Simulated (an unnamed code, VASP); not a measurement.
**ZnCd2Se3: VASP beside the unnamed code**

File INCAR:

```
PREC = Accurate
ENCUT = 600
EDIFF = 1E-7
ISMEAR = 0
SIGMA = 0.1
LREAL = F
LASPH = T
NELM = 80
ALGO = Normal
ISIF = 3
LWAVE = F
LCHARG = F
GGA = PE
IBRION = 2
NSW = 90
EDIFFG = -0.04
```

KPOINTS

```
regular mesh
0
Gamma
  3 3 4
```

POSCAR

```
ZnCd2Se3
1.0
    6.5280730600      0.0000000000      0.0000000000
   -3.2640365300      5.6534771000      0.0000000000
    0.0000000000      0.0000000000      3.8270950200
Zn Cd Se
1 2 3
Direct
    0.0000000000      0.0000000000      0.5000000000
    0.6666666700      0.3333333300      0.5000000000
    0.3333333300      0.6666666700      0.5000000000
    0.0000000000      0.5000000000      0.0000000000
    0.5000000000      0.5000000000      0.0000000000
    0.5000000000      0.0000000000      0.0000000000
```

Input for the unnamed code:

```yaml
crystal:
  lattice:
    - [6.52807306, 0.0, 0.0]
    - [-3.26403653, 5.6534771, 0.0]
    - [0.0, 0.0, 3.82709502]
  atoms:
    - { symbol: Zn, position: [0.0, 0.0, 0.5] }
    - { symbol: Cd, position: [0.66666667, 0.33333333, 0.5] }
    - { symbol: Cd, position: [0.33333333, 0.66666667, 0.5] }
    - { symbol: Se, position: [0.0, 0.5, 0.0] }
    - { symbol: Se, position: [0.5, 0.5, 0.0] }
    - { symbol: Se, position: [0.5, 0.0, 0.0] }
basis:
  ecutwfc: 420
kpoints:
  mp_grid: { grid: [3, 3, 4] }
hamiltonian:
  xc: pbe
scf:
  occupations: { method: gaussian, width: 0.1 }
  lower_state_search: "off"
output:
  forces: true
  stress: true
  eigenvalues: true
relax:
  adjacent_minimum: "off"
  f_tol: 0.04
  max_steps: 70
  cell: { stress_tol: 0.4 }
```

Change from the starting cell: species swapped into the DyB2Rh3 type (P6/mmm, No. 191).

Alike in both runs: task relaxation of cell and atoms; functional PBE; k mesh 3 × 3 × 4; occupations gaussian, width 0.1 eV; no spin polarisation.

```csv
,VASP,unnamed code
version,VASP 6.6.1,unnamed code
potentials or method,"VASP PAW PBE potentials, release 64 (Zn, Cd, Se), cutoff 600 eV","scalar-relativistic, plane waves, PAW"
valence electrons in the cell,54,100
```

The unnamed code gave:

| Item | Value |
| --- | --- |
| gap on the k mesh at the Fermi level, each at its own relaxed structure (eV) | none |
| relaxed volume (Å³/atom) | 27.05 |
| relaxed cell length with the largest relative difference (Å) | 6.754 |

**Question.** Which values does VASP return?

**Answer.** gap on the k mesh at the Fermi level, each at its own relaxed structure (eV): none; relaxed volume (Å³/atom): 27.28; relaxed cell length with the largest relative difference (Å): 6.793.

A gap of «none» marks a metal or a gap that the smearing closes. VASP's potentials hold 54 valence electrons a cell and the unnamed code's 100, so a difference there can come from the potentials and not from the codes.

The k mesh is coarse, so the values compare programs but aren't converged. Noted on VASP's run: the volume moved by over 15 %.

Run times:

|  | VASP | unnamed code |
| --- | --- | --- |
| wall time | not given | 51 s |
| run on | 1 core | 1 thread |
| processor | Intel Xeon 6975P-C (Granite Rapids) | Intel Xeon at 2.5 GHz (Skylake/Cascade Lake) |
| launch command | `mpirun -np 1 vasp_std > vasp.out` | `dft run input.yaml --threads 1 --pin off --max-ram 2560MiB --backend cpu --events-out ev --progress --plain --runs-dir out` |

Each run was timed once on a shared host, so it is rough. The unnamed code's time covers its whole relaxation, of 5 steps. The unnamed code was a development build. These times show the scale of the cost.
